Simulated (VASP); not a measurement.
A run of VASP 6.6.1:

File POSCAR:

```
Ir
1.0
    4.3480506925      0.0000000000      0.0000000000
   -2.1740253462      3.7655223566      0.0000000000
    0.0000000000      0.0000000000      2.6838798638
Ir
3
Direct
    0.0000000000      1.0000000000      0.0000000000
    0.3333333333      0.6666666667      0.5000000000
    0.6666666667      0.3333333333      0.5000000000
```

Contents of INCAR.step1:

```
SYSTEM = Ir
ALGO     = Normal         ! electronic algorithm
EDIFF    = 1E-4           ! SCF threshold, eV
ENCUT    = 520            ! plane-wave cutoff, eV
GGA      = PE             ! functional
ISMEAR   = -1             ! smearing method
ISPIN    = 2              ! spin polarisation
LASPH    = .TRUE.         ! aspherical terms in the spheres
LCHARG   = .FALSE.        ! write CHGCAR
LMAXMIX  = 4              ! l up to which the mixer works
LREAL    = .FALSE.        ! projectors in reciprocal space
LWAVE    = .TRUE.         ! write WAVECAR
MAGMOM   = 1 1 1          ! initial moments
NBANDS   = 24             ! bands
NELM     = 150            ! most SCF steps
PREC     = Accurate       ! precision mode
SIGMA    = 0.05           ! smearing width, eV
```

The input INCAR.step2:

```
SYSTEM = Ir
ALGO     = Normal         ! electronic algorithm
EDIFF    = 1E-6           ! SCF threshold, eV
ENCUT    = 520            ! plane-wave cutoff, eV
ISIF     = 2              ! what is computed and relaxed
ISMEAR   = -1             ! smearing method
ISPIN    = 2              ! spin polarisation
ISTART   = 1            
LASPH    = .TRUE.         ! aspherical terms in the spheres
LCHARG   = .FALSE.        ! write CHGCAR
LMAXMIX  = 4              ! l up to which the mixer works
LMIXTAU  = .TRUE.       
LORBIT   = 11             ! projections on sites
LREAL    = .FALSE.        ! projectors in reciprocal space
LWAVE    = .FALSE.        ! write WAVECAR
MAGMOM   = 1 1 1          ! initial moments
METAGGA  = R2SCAN         ! meta-GGA
NBANDS   = 24             ! bands
NELM     = 150            ! most SCF steps
PREC     = Accurate       ! precision mode
SIGMA    = 0.05           ! smearing width, eV
```

Contents of KPOINTS:

```
k-points
0
G
  11 11 15
  0 0 0
```

Potentials or basis: VASP PAW PBE potentials, release 64 (Ir).

Run with:

```console
$ cat potpaw_PBE.64/Ir/POTCAR > POTCAR
$ cp INCAR.step1 INCAR
$ mpirun -np 1 vasp_std > vasp.out
$ cp INCAR.step2 INCAR
$ mpirun -np 1 vasp_std > vasp.out
```

Hardware: 1 thread of AMD EPYC 7R13 Processor (Zen 3), with other jobs on the host.

How long does it take, and how much memory?

Run time: 11 min on 1 thread of AMD EPYC 7R13 Processor (Zen 3), with other jobs on the host, peak memory 0.29 GiB. Counts: k points 128.
